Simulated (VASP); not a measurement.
# Al14GeN16 (a cell with a defect) in VASP: further runs

Al14GeN16 (a cell with a defect) is run at these levels: PBE, LDA; tasks: single point.

Everything below comes from runs of VASP 6.6.1. Logs are shortened: lines on timing, memory, paths and dates and some standing lists are left out, and cuts for length are marked.

## 1. The cell of the first run

The cell holds a defect, 31 atoms: a = 6.260 Å, b = 6.260 Å, c = 10.035 Å, α = 90.00°, β = 90.00°, γ = 120.00°.

## 2. Single point, PBE

INCAR reads:

```
SYSTEM = Al14GeN16
PREC = Accurate
ENCUT = 520
EDIFF = 1E-6
ISMEAR = -1
SIGMA = 0.01
LREAL = Auto
LASPH = .TRUE.
NELM = 120
ALGO = Normal
ISIF = 2
LWAVE = .FALSE.
LCHARG = .TRUE.
GGA = PE
LELF = .TRUE.
LVHAR = .TRUE.
NBANDS = 89
NELECT = 138.0
GGA_COMPAT = .FALSE.
```

KPOINTS reads:

```
Automatic mesh
0
Gamma
  1 1 1
  0.25 0.25 0.25
```

POSCAR reads:

```
Al14GeN16
1.0
    6.2595139100      0.0000000600      0.0000000000
   -3.1297570100      5.4208980300      0.0000000000
    0.0000000000      0.0000000000     10.0348065900
Ge N Al
1 16 14
Direct
    0.3328614317      0.1671617830      0.2595656405
    0.3374014892      0.1630491802      0.4384404383
    0.1694754212      0.3301648509      0.1829186226
    0.3363389013      0.1635743699      0.9410074739
    0.1681721180      0.3317566536      0.7197225911
    0.3399961001      0.6829486478      0.4385894198
    0.1649046849      0.8298462663      0.1881652609
    0.3351444143      0.6747763857      0.9411681147
    0.1672376064      0.8327330573      0.6896731828
    0.8168575280      0.1596906908      0.4385602214
    0.6702650145      0.3352385435      0.1881511101
    0.8249937544      0.1646961344      0.9411406105
    0.6671821670      0.3324932419      0.6897140406
    0.8318208451      0.6683516144      0.4400881034
    0.6687777008      0.8310486445      0.1880768686
    0.8321194365      0.6677697920      0.9388122148
    0.6676540323      0.8319772730      0.6919155778
    0.3316100768      0.1682293183      0.7456913029
    0.1671124091      0.3328387621      0.9837715268
    0.3351260263      0.6627754221      0.2603658552
    0.1714632123      0.8316902411      0.4968117676
    0.3311497480      0.6622636988      0.7444119558
    0.1676390776      0.8336858515      0.9980123593
    0.8370585824      0.1647616216      0.2603361586
    0.6686454694      0.3286835410      0.4967783838
    0.8375662828      0.1685964105      0.7444009940
    0.6663466466      0.3324146571      0.9980048853
    0.8312116801      0.6688832607      0.2546565275
    0.6618584434      0.8379095004      0.4969324476
    0.8326754119      0.6670975787      0.7462393951
    0.6655632352      0.8344399646      1.0001459331
```

Potentials or basis: VASP PAW PBE potentials, release 64 (Ge_d, N, Al).

Run with:

```
$ cat potpaw_PBE.64/Ge_d/POTCAR potpaw_PBE.64/N/POTCAR potpaw_PBE.64/Al/POTCAR > POTCAR
$ mpirun -np 1 vasp_std > vasp.out
```

OUTCAR:

```text
SYSTEM = Al14GeN16
   PREC = Accurate
   ENCUT = 520
   EDIFF = 1E-6
   ISMEAR = -1
   LREAL = Auto
   LASPH = .TRUE.
   NELM = 120
   ISIF = 2
   GGA = PE
   NELECT = 138.0

 ion  position               nearest neighbor table
   1  0.333  0.167  0.260-   2 1.80   3 1.93   7 1.96  11 1.96  21 3.00  25 3.00  20 3.10  24 3.10
                            28 3.13  28 3.13
   2  0.337  0.163  0.438-   1 1.80  25 1.89  21 1.89
   3  0.169  0.330  0.183-   1 1.93  24 1.96  20 1.96  19 2.00
   4  0.336  0.164  0.941-  23 1.88  27 1.88  19 1.88  18 1.96
   5  0.168  0.332  0.720-  18 1.79  22 1.81  26 1.81
   6  0.340  0.683  0.439-  20 1.79  21 1.82  29 1.84
   7  0.165  0.830  0.188-  23 1.91  28 1.93   1 1.96  20 1.97
   8  0.335  0.675  0.941-  23 1.86  31 1.89  19 1.90  22 1.98
   9  0.167  0.833  0.690-  22 1.89  30 1.90  18 1.90  21 1.94
  10  0.817  0.160  0.439-  24 1.79  25 1.82  29 1.84
  11  0.670  0.335  0.188-  27 1.91  28 1.93   1 1.96  24 1.97
  12  0.825  0.165  0.941-  27 1.86  31 1.89  19 1.90  26 1.98
  13  0.667  0.332  0.690-  26 1.89  30 1.90  18 1.90  25 1.94
  14  0.832  0.668  0.440-  28 1.86  29 1.93  21 1.93  25 1.93
  15  0.669  0.831  0.188-  28 1.88  31 1.89  20 1.95  24 1.95
  16  0.832  0.668  0.939-  31 1.91  27 1.91  23 1.91  30 1.93
[... 15 lines left out ...]
  25  0.669  0.329  0.497-  10 1.82   2 1.89  14 1.93  13 1.94  24 2.98   1 3.00  28 3.05  29 3.05
                            26 3.06  18 3.10  30 3.10  21 3.11  21 3.15  29 3.21
  26  0.838  0.169  0.744-   5 1.81  13 1.89  17 1.90  12 1.98  19 2.99  25 3.06  29 3.06  22 3.09
                            18 3.09  30 3.12  27 3.13  30 3.14  31 3.14  18 3.17  22 3.17
  27  0.666  0.332  0.998-  12 1.86   4 1.88  11 1.91  16 1.91  30 3.11  31 3.11  18 3.12  23 3.12
                            26 3.13  19 3.13  19 3.14  23 3.14  31 3.14  28 3.16  24 3.21
  28  0.831  0.669  0.255-  14 1.86  15 1.88  11 1.93   7 1.93  29 3.05  25 3.05  21 3.05  24 3.09
                            20 3.09  31 3.12   1 3.13   1 3.13  23 3.16  27 3.16  20 3.17  24 3.17
  29  0.662  0.838  0.497-  10 1.84   6 1.84  14 1.93  17 1.96  20 2.96  24 2.96  28 3.05  21 3.05
                            25 3.05  26 3.06  22 3.06  30 3.11  25 3.21  21 3.21
  30  0.833  0.667  0.746-  17 1.87   9 1.90  13 1.90  16 1.93  25 3.10  21 3.10  27 3.11  23 3.11
                            29 3.11  26 3.12  22 3.12  31 3.13  18 3.13  18 3.13  22 3.14  26 3.14
  31  0.666  0.834  0.000-  12 1.89  15 1.89   8 1.89  16 1.91  23 3.11  27 3.11  28 3.12  30 3.13
                            19 3.13  19 3.13  26 3.14  22 3.14  27 3.14  23 3.15  24 3.17  20 3.17

  LATTYP: Found a hexagonal cell.
 ALAT       =     6.2595139100
 C/A-ratio  =     1.6031287308

  Lattice vectors:

 A1 = (   6.2595139100,   0.0000000600,   0.0000000000)
 A2 = (  -3.1297570100,   5.4208980300,   0.0000000000)
 A3 = (   0.0000000000,   0.0000000000,  10.0348065900)

Analysis of symmetry for initial positions (statically):
=====================================================================
 Subroutine PRICEL returns:
 Original cell was already a primitive cell.

 Routine SETGRP: Setting up the symmetry group for a
 hexagonal supercell.

 Subroutine GETGRP returns: Found  1 space group operations
 (whereof  1 operations were pure point group operations)
 out of a pool of 24 trial point group operations.

The static configuration has the point symmetry C_1 .

Analysis of symmetry for dynamics (positions and initial velocities):
=====================================================================
 Subroutine PRICEL returns:
 Original cell was already a primitive cell.

 Routine SETGRP: Setting up the symmetry group for a
 hexagonal supercell.

 Subroutine GETGRP returns: Found  1 space group operations
 (whereof  1 operations were pure point group operations)
 out of a pool of 24 trial point group operations.

The dynamic configuration has the point symmetry C_1 .

 Subroutine INISYM returns: Found  1 space group operations
 (whereof  1 operations are pure point group operations),
 and found     1 'primitive' translations

----------------------------------------------------------------------------------------

                                     Primitive cell

  volume of cell :     340.5029

  direct lattice vectors                    reciprocal lattice vectors
     6.259513910  0.000000060  0.000000000     0.159756813  0.092235641  0.000000000
    -3.129757010  5.420898030  0.000000000    -0.000000002  0.184471279  0.000000000
     0.000000000  0.000000000 10.034806590     0.000000000  0.000000000  0.099653141

  length of vectors
     6.259513910  6.259513910 10.034806590     0.184471279  0.184471279  0.099653141

  position of ions in fractional coordinates (direct lattice)
     0.332861432  0.167161783  0.259565640
[... 76 lines left out ...]
     0.159756813  0.092235641  0.000000000     1.000000000  0.000000000  0.000000000
    -0.000000002  0.184471279  0.000000000     0.000000000  1.000000000  0.000000000
     0.000000000  0.000000000  0.099653141     0.000000000  0.000000000  1.000000000

  Length of vectors
     0.184471279  0.184471279  0.099653141

  Shift w.r.t. Gamma in fractional coordinates (k-lattice)
     0.250000000  0.250000000  0.250000000

 Subroutine IBZKPT returns following result:
 ===========================================

 Found      6 irreducible k-points:

 Following reciprocal coordinates:
            Coordinates               Weight
  0.250000  0.250000  0.250000      2.000000
 -0.250000  0.500000  0.250000      2.000000
  0.500000  0.250000  0.250000      2.000000
 -0.250000 -0.250000  0.250000      2.000000
  0.250000  0.500000  0.250000      2.000000
  0.500000 -0.250000  0.250000      2.000000
   k-points           NKPTS =      6   k-points in BZ     NKDIM =      6   number of bands    NBANDS=     89
   number of dos      NEDOS =    301   number of ions     NIONS =     31
   total plane-waves  NPLWV = 184320
   dimension x,y,z NGX =    48 NGY =   48 NGZ =   80
   dimension x,y,z NGXF=    96 NGYF=   96 NGZF=  160
   ions per type =               1  16  14
   NGX,Y,Z   is equivalent  to a cutoff of  12.75, 12.75, 13.25 a.u.
   NGXF,Y,Z  is equivalent  to a cutoff of  25.50, 25.50, 26.51 a.u.
 SYSTEM =  Al14GeN16
   PREC   = accura    normal or accurate (medium, high low for compatibility)
   ISTART =      0    job   : 0-new  1-cont  2-samecut
   ICHARG =      2    charge: 1-file 2-atom 10-const
   ISPIN  =      1    spin polarized calculation?
   LNONCOLLINEAR =      F non collinear calculations
   LSORBIT =      F    spin-orbit coupling
   LASPH  =      T    aspherical Exc in radial PAW
   ENCUT  =  520.0 eV  38.22 Ry    6.18 a.u.  11.64 11.64 18.66*2*pi/ulx,y,z
   NELM   =    120;   NELMIN=  2; NELMDL= -5     # of ELM steps
   EDIFF  = 0.1E-05   stopping-criterion for ELM
   LREAL  =      T    real-space projection
   EDIFFG = 0.1E-04   stopping-criterion for IOM
   NSW    =      0    number of steps for IOM
   IBRION =     -1    ionic relax: 0-MD 1-quasi-New 2-CG
   NFREE  =      0    steps in history (QN), initial steepest desc. (CG)
   ISIF   =      2    stress and relaxation
   ISYM   =      2    0-nonsym 1-usesym 2-fastsym
   POTIM  = 0.5000    time-step for ionic-motion
   TEBEG  =    0.0;   TEEND  =   0.0 temperature during run
   PSTRESS=    0.0 pullay stress
   NELECT =     138.0000    total number of electrons
   NUPDOWN=      -1.0000    fix difference up-down
   EMIN   =  10.00;   EMAX   =-10.00  energy-range for DOS
   EFERMI =   0.00;   METHOD = LEGACY
   ISMEAR =    -1;   SIGMA  =   0.01  broadening in eV -4-tet -1-fermi 0-gaus
   EFERMI_NEDOS =   21; number of points for ismear=-14 and -15
   IALGO  =     38    algorithm
   IMIX   =      4    mixing-type and parameters
     AMIX     =   0.40;   BMIX     =  1.00
     AMIX_MAG =   1.60;   BMIX_MAG =  1.00
  volume/ion in A,a.u.               =      10.98        74.12
  Fermi-wavevector in a.u.,A,eV,Ry     =   1.211512  2.289425 19.970092  1.467760
  Thomas-Fermi vector in A             =   2.347025
   LORBIT       =      0    0 simple, 1 ext, 2 COOP (PROOUT), +10 PAW based schemes
   GGA     = PE    functional components
   LHFCALC =     F    Hartree Fock is set to
   AEXX    =    0.0000 exact exchange contribution
   IVDW    =     0    specifies the selected vdW correction
   LEPSILON=     F    determine dielectric tensor
   LRPA    =     F    only Hartree local field effects (RPA)
 non-spin polarized calculation
  energy-cutoff  :      520.00
  volume of cell :      340.50
 maximum number of plane-waves:      9148
 NGX is ok and might be reduce to    48
   NGX = 23   NGY = 23   NGZ = 37

 number of electron     138.0000006 magnetization

 Free energy of the ion-electron system (eV)
  ---------------------------------------------------
  ext. energy  EPLUGINS =         0.00000000
  ---------------------------------------------------
  free energy    TOTEN  =      -214.57280812 eV

  energy without entropy =     -214.57280812  energy(sigma->0) =     -214.57280812

 E-fermi :   7.3849     XC(G=0): -10.8090

 val. band max:        7.0605091469   @ k =   0.2500   0.5000   0.2500
 cond. band min:      10.3464280719   @ k =   0.2500   0.2500   0.2500
 fundamental gap:      3.2859189251
 Fermi energy:         7.3848887225

 k-point     1 :       0.2500    0.2500    0.2500
  band No.  band energies     occupation
      1     -18.3459      2.00000
      2     -18.3406      2.00000
      3     -18.3011      2.00000
      4     -18.2241      2.00000
      5     -18.2126      2.00000
      6      -9.6713      2.00000
[... 493 lines left out ...]
     80      12.3799      0.00000
     81      12.6505      0.00000
 [bands above 81 left out]

------------------------ aborting loop because EDIFF is reached ----------------------------------------

  FORCE on cell =-STRESS in cart. coord.  units (eV):
  Direction    XX          YY          ZZ          XY          YZ          ZX
  --------------------------------------------------------------------------------------
  -------------------------------------------------------------------------------------
  Total       19.9316526     18.0548115     24.5932861     -1.6521338      0.1456129     -0.2659399
  in kB       93.7849250     84.9537757    115.7194306     -7.7738282      0.6851563     -1.2513340
  external PRESSURE =      98.1527105 kB  Pullay stress =       0.0000000 kB

 VOLUME and BASIS-vectors are now :
 -----------------------------------------------------------------------------
  energy-cutoff  :      520.00
  volume of cell :      340.50
      direct lattice vectors                 reciprocal lattice vectors
     6.259513910  0.000000060  0.000000000     0.159756813  0.092235641  0.000000000
    -3.129757010  5.420898030  0.000000000    -0.000000002  0.184471279  0.000000000
     0.000000000  0.000000000 10.034806590     0.000000000  0.000000000  0.099653141

 POSITION                                       TOTAL-FORCE (eV/Angst)
 -----------------------------------------------------------------------------------
      1.56037      0.90617      2.60469         0.000244      0.003264      0.077585
      1.60167      0.88387      4.39966         0.139434     -0.094884     -0.035729
      0.02750      1.78979      1.83555        -0.184359      0.119983      0.022966
      1.59337      0.88672      9.44283         0.203250     -0.112949      0.054620
      0.01436      1.79842      7.22228        -0.265176      0.141897     -0.018091
     -0.00925      3.70219      4.40116         0.125471     -0.107112     -0.024604
[... 23 lines left out ...]
      3.12429      3.61627      7.48837         0.152923     -0.089557      0.006066
      1.55451      4.52341      0.00146        -0.117059      0.058550      0.012610
 -----------------------------------------------------------------------------------
    total drift:                                0.005696     -0.002566     -0.012114

  FREE ENERGIE OF THE ION-ELECTRON SYSTEM (eV)
  ---------------------------------------------------
  free  energy   TOTEN  =      -214.5728081156 eV

  energy  without entropy=     -214.5728081156  energy(sigma->0) =     -214.57280812
```

Run time: 6.5 min. Hardware: 1 thread of Intel Xeon (Emerald Rapids), shared host; peak memory 0.49 GiB.

Results:

| Property | Result |
| --- | --- |
| Free energy | -214.5728 eV |
| Largest force | 0.301 eV/Å |

Forces in eV/Å, atoms in the order of the input:
```
Ge   0.000  0.003  0.078
N    0.139 -0.095 -0.036
N   -0.184  0.120  0.023
N    0.203 -0.113  0.055
N   -0.265  0.142 -0.018
N    0.125 -0.107 -0.025
N   -0.057  0.088 -0.020
N    0.203 -0.115 -0.043
N   -0.166  0.100  0.084
N    0.160 -0.047 -0.025
N   -0.109 -0.003 -0.019
N    0.216 -0.110 -0.041
N   -0.178  0.103  0.073
N    0.126 -0.076  0.028
N   -0.154  0.091  0.000
N    0.161 -0.085  0.000
N   -0.186  0.117 -0.144
Al   0.162 -0.089  0.013
Al  -0.142  0.072 -0.023
Al   0.102 -0.008 -0.015
Al  -0.118  0.102  0.001
Al   0.111 -0.089 -0.002
Al  -0.115  0.080  0.011
Al   0.058 -0.089 -0.013
Al  -0.149  0.051  0.011
Al   0.140 -0.052 -0.001
Al  -0.134  0.050  0.011
Al   0.093 -0.054 -0.008
Al  -0.080  0.044  0.027
Al   0.153 -0.090  0.006
Al  -0.117  0.059  0.013
```

Caveat: the k points lie up to 0.58 Å⁻¹ apart; the cell carries a net charge on a neutralising background, which shifts energy and pressure; the cell is charged against a uniform background, so pressure and absolute levels hang on convention.

## 3. Single point, PBE

INCAR reads:

```
SYSTEM = Al14GeN16
PREC = Accurate ; ENCUT = 520
EDIFF = 1E-6 ; ISMEAR = -1
SIGMA = 0.01 ; LREAL = Auto
LASPH = .True. ; NELM = 120
ALGO = Normal ; ISIF = 2
LWAVE = .False. ; LCHARG = .False.
GGA = PE ; NBANDS = 89
NELECT = 138.0 ; GGA_COMPAT = .False.
```

KPOINTS is that of step 2.

POSCAR reads:

```
Al14GeN16
1.0
    6.2595139100      0.0000000600      0.0000000000
   -3.1297570100      5.4208980300      0.0000000000
    0.0000000000      0.0000000000     10.0348065900
Ge N Al
1 16 14
Direct
    0.1688929813      0.3311378110      0.4940750536
    0.3318060671      0.1681564374      0.4621547424
    0.1635461002      0.3366316986      0.1919800163
    0.3310318337      0.1688557641      0.9359373113
    0.1652415279      0.3350151678      0.6897086412
    0.3340999122      0.6689975244      0.4417441021
    0.1608104290      0.8194557436      0.1913336906
    0.3329505132      0.6688532957      0.9399241069
    0.1656596898      0.8272340217      0.6899847759
    0.8312278935      0.1659625792      0.4417107296
    0.6804370278      0.3390406018      0.1912699509
    0.8310865642      0.1669215840      0.9399186113
    0.6726833692      0.3341586389      0.6900287337
    0.8315145417      0.6681218001      0.4425579157
    0.6676960958      0.8323522557      0.1914036839
    0.8311277055      0.6687924325      0.9398008347
    0.6680274534      0.8320550578      0.6897758627
    0.3348701132      0.1650938128      0.7476704310
    0.1683325981      0.3316780639      1.0117671476
    0.3254123982      0.6625833603      0.2410614463
    0.1642665300      0.8361371320      0.4965952644
    0.3333347583      0.6690514949      0.7542355493
    0.1682827345      0.8387159670      1.0116462013
    0.8375728316      0.1746887238      0.2410213834
    0.6638040216      0.3356106178      0.4966354420
    0.8311357185      0.1667680901      0.7542516016
    0.6613022137      0.3317036560      1.0116101282
    0.8373040243      0.6624920079      0.2443434060
    0.6692693323      0.8308020149      0.5003258546
    0.8345671042      0.6654117606      0.7537579161
    0.6665123366      0.8334569548      1.0037372472
```

Potentials or basis: VASP PAW PBE potentials, release 64 (Ge_d, N, Al).

Run with:

```
$ cat potpaw_PBE.64/Ge_d/POTCAR potpaw_PBE.64/N/POTCAR potpaw_PBE.64/Al/POTCAR > POTCAR
$ mpirun -np 1 vasp_std > vasp.out
```

Wall time 8.2 min (1 thread of Intel Xeon 8481C, shared host); peak memory 0.49 GiB.

The run converged. Its results:

* Free energy: -214.2469 eV
* Largest force: 0.263 eV/Å

Forces in eV/Å, atoms in the order of the input:
```
Ge  -0.063  0.047  0.015
N    0.226 -0.132 -0.028
N   -0.169  0.094  0.045
N    0.170 -0.094 -0.011
N   -0.181  0.095  0.037
N    0.097 -0.142  0.038
N   -0.154  0.115 -0.023
N    0.145 -0.079 -0.007
N   -0.182  0.113 -0.018
N    0.154 -0.016  0.041
N   -0.172  0.076 -0.017
N    0.143 -0.078 -0.004
N   -0.186  0.113 -0.022
N    0.213 -0.105 -0.104
N   -0.141  0.082  0.015
N    0.149 -0.084 -0.005
N   -0.150  0.088  0.007
Al   0.115 -0.068 -0.003
Al  -0.070  0.040  0.012
Al   0.131 -0.125  0.012
Al  -0.117  0.035 -0.011
Al   0.100 -0.065  0.004
Al  -0.117  0.034 -0.004
Al   0.173 -0.054  0.013
Al  -0.086  0.074 -0.009
Al   0.106 -0.058  0.003
Al  -0.091  0.079 -0.009
Al   0.106 -0.061  0.027
Al  -0.168  0.094 -0.002
Al   0.104 -0.065  0.007
Al  -0.085  0.046  0.003
```

Levels at points of the mesh, in eV from the Fermi level:
```
           k point  band 66  band 67  band 68  band 69  band 70  band 71  band 72  band 73
(0.25, 0.25, 0.25)    -2.20    -1.84    -0.91    -0.33     2.87     3.16     3.56     3.64
```

Caveat: the k points lie up to 0.58 Å⁻¹ apart; the cell carries a net charge on a neutralising background, which shifts energy and pressure; the cell is charged against a uniform background, so pressure and absolute levels hang on convention.

[end of part 1 of 2]
